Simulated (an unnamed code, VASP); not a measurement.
# Mn in VASP and in the unnamed code

The input INCAR:

```
ALGO = Normal
EDIFF = 1E-6
ENCUT = 680
GGA = PE
GGA_COMPAT = False
ISIF = 2
ISMEAR = -1
ISPIN = 2
LASPH = True
LCHARG = False
LMAXMIX = 4
LORBIT = 11
LREAL = False
LWAVE = False
MAGMOM = 0.76
NBANDS = 18
NELM = 200
PREC = Accurate
SIGMA = 0.025851999786435532
```

KPOINTS

```
k-points
0
Gamma
  2 2 2
```

File POSCAR:

```
Mn
1.0
   -1.3932737400      1.3932737400      1.3932737400
    1.3932737400     -1.3932737400      1.3932737400
    1.3932737400      1.3932737400     -1.3932737400
Mn
1
Direct
    0.0000000000      0.0000000000      0.0000000000
```

Input for the unnamed code:

```yaml
crystal:
  lattice:
    - [-1.39327374, 1.39327374, 1.39327374]
    - [1.39327374, -1.39327374, 1.39327374]
    - [1.39327374, 1.39327374, -1.39327374]
  atoms:
    - { symbol: Mn, position: [0.0, 0.0, 0.0], spin: 0.76 }
basis:
  ecutwfc: 420
kpoints:
  mp_grid: { grid: [2, 2, 2] }
hamiltonian:
  xc: pbe
scf:
  occupations: { method: fermi_dirac, width: "300 K" }
  lower_state_search: "off"
  convergence: { dr2_threshold: "1e-11 eV" }
output:
  forces: true
  stress: true
  eigenvalues: true
  populations: true
magnetization:
  spin_polarized: true
```

Alike in both runs: task single point; functional PBE; k mesh 2 × 2 × 2; collinear spin.

|  | VASP | unnamed code |
| --- | --- | --- |
| version | VASP 6.6.1 | unnamed code |
| potentials or method | VASP PAW PBE potentials, release 64 (Mn_sv) | scalar-relativistic, plane waves, PAW |
| plane-wave cutoff (eV) | 680 | 420 |
| occupations | fermi-dirac, width 0.025852 eV | fermi-dirac |
| valence electrons in the cell | 15 | 15 |

|  | VASP | unnamed code | unnamed code less VASP |
| --- | --- | --- | --- |
| pressure (GPa) | 24.1 | 25.1 | +0.97 |
| net moment per atom (μB) | 2.50 | 2.50 | -0.002 |
| size of the moment on the site where the two differ most (μB) | 1.81 | 1.95 | +0.136 |

Site moments also hang on the region over which each program counts them.

The k mesh is coarse, so the values compare programs but aren't converged.

Run times:

- unnamed code: 1.8 s of wall time on 1 thread (processor not recorded), started by `dft run input.yaml --threads 1 --pin off --max-ram 1331MiB --backend cpu --events-out ev --progress --plain --runs-dir out`.

Each time is that of a single run on a host shared with other jobs, which can slow it. A run may also have computed things that aren't shown. The unnamed code was a development build. These times show the scale of the cost.
